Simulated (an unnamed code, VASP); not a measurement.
SrIBr: VASP beside the unnamed code

INCAR

```
SYSTEM = SrIBr
ALGO = Normal
DIPOL = 0.5 0.5 0.500
EDIFF = 1E-7
EDIFFG = -0.01
ENCUT = 450
GGA = PE
GGA_COMPAT = .FALSE.
IBRION = 2
IDIPOL = 3
ISIF = 2
ISMEAR = 0
IVDW = 12
LASPH = .TRUE.
LCHARG = .FALSE.
LDIPOL = .TRUE.
LREAL = .FALSE.
LWAVE = .FALSE.
NELM = 120
NELMDL = -8
NELMIN = 4
NSW = 60
PREC = Accurate
SIGMA = 0.02
```

File KPOINTS:

```
k-points
0
G
  6 6 1
  0 0 0
```

Contents of POSCAR:

```
SrIBr
1.0
    4.7130344018      0.0000000000      0.0000000000
   -2.3565172009      4.0015760008      0.0000000000
    0.0000000000      0.0000000000     32.0000000000
Sr Br I
1 1 1
Direct
    0.0000000000      0.0000000000      0.5038113485
    0.3333333333      0.6666666667      0.5514449008
    0.6666666667      0.3333333333      0.4447437507
```

Input for the unnamed code:

```yaml
crystal:
  lattice:
    - [4.7130344018, 0.0, 0.0]
    - [-2.3565172009, 4.0015760008, 0.0]
    - [0.0, 0.0, 32.0]
  atoms:
    - { symbol: Sr, position: [0.0, 0.0, 0.5038113485] }
    - { symbol: Br, position: [0.3333333333, 0.6666666667, 0.5514449008] }
    - { symbol: I, position: [0.6666666667, 0.3333333333, 0.4447437507] }
  periodic: [true, true, false]
basis:
  ecutwfc: 420
kpoints:
  mp_grid: { grid: [6, 6, 1] }
  band_path:
    path:
      - [0, 0, 0]
      - [0.5, 0, 0]
      - [0.333333333333, 0.333333333333, 0]
      - [0, 0, 0]
    npoints: 8
hamiltonian:
  xc: pbe
  dispersion: d3bj
scf:
  occupations: { method: gaussian, width: 0.02 }
output:
  forces: true
  stress: true
  eigenvalues: true
relax:
  adjacent_minimum: "off"
  f_tol: 0.01
  max_steps: 40
```

Change from the starting cell: strain along x +0.020, atoms relaxed.

Alike in both runs: task relaxation of the atoms; functional PBE; dispersion D3(BJ); k mesh 6 × 6 × 1; occupations gaussian, width 0.02 eV; no spin polarisation.

```csv
,VASP,unnamed code
version,VASP 6.6.1,unnamed code
potentials or method,"VASP PAW PBE potentials, release 64 (Sr_sv, Br, I), cutoff 450 eV","scalar-relativistic, plane waves, PAW"
valence electrons in the cell,24,34
```

|  | VASP | unnamed code | unnamed code less VASP |
| --- | --- | --- | --- |
| gap on the k mesh at the Fermi level, each at its own relaxed structure (eV) | 4.46 | 4.47 | +0.009 |

VASP's potentials hold 24 valence electrons a cell and the unnamed code's 34, so a difference there can come from the potentials and not from the codes. The unnamed code's warnings: stress scf threshold loose.

Spin-orbit coupling is off throughout.
